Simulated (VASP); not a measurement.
A run of VASP 6.6.1 is set up as follows.

File INCAR:

```
SYSTEM = ZrSeS
PREC     = Accurate       ! precision mode
ENCUT    = 500            ! plane-wave cutoff, eV
EDIFF    = 1E-6           ! SCF threshold, eV
ISMEAR   = 0              ! smearing method
SIGMA    = 0.01           ! smearing width, eV
LREAL    = .False.        ! projectors in reciprocal space
LASPH    = .True.         ! aspherical terms in the spheres
NELM     = 120            ! most SCF steps
ALGO     = Normal         ! electronic algorithm
ISIF     = 2              ! what is computed and relaxed
LWAVE    = .False.        ! write WAVECAR
LCHARG   = .False.        ! write CHGCAR
GGA      = CA             ! functional
NBANDS   = 19             ! bands
GGA_COMPAT= .False.
```

File KPOINTS:

```
regular mesh
0
Gamma
  5 5 3
  0 0 0
```

The input POSCAR:

```
ZrSeS
1.0
    3.7500240000      0.0000000000      0.0000000000
   -1.8750120000      3.2476160488      0.0000000000
    0.0000000000      0.0000000000      6.2348210000
Zr Se S
1 1 1
Direct
    0.6666670000      0.3333330000      0.0125100000
    0.3333330000      0.6666670000      0.7533780000
    0.0000000000      0.0000000000      0.2341120000
```

Potentials or basis: VASP PAW LDA potentials, release 64 (Zr_sv, Se, S).

Run with:

```bash
$ cat potpaw_LDA.64/Zr_sv/POTCAR potpaw_LDA.64/Se/POTCAR potpaw_LDA.64/S/POTCAR > POTCAR
$ mpirun -np 1 vasp_std > vasp.out
```

**Question.** Predict the band gap on the k mesh.

**Answer.** 0.63 eV (least direct gap 1.14 eV).

**Question.** What does it give for the largest force?

**Answer.** 0.322 eV/Å.

**Question.** Estimate the pressure.

**Answer.** -4.1 GPa.

Stress tensor (GPa, compression positive):
```
-4.45  0.00  0.00
 0.00 -4.45  0.00
 0.00  0.00 -3.36
```

Caveat: the cell stands under tension; an odd mesh through Γ misses points on the zone boundary, where band edges can lie.

Cost: the LDA single point behind this (3 atoms in its input) needed 14 s of wall time on one MPI rank of Intel Xeon Platinum 8175M (Skylake/Cascade Lake). The host was shared with other jobs.
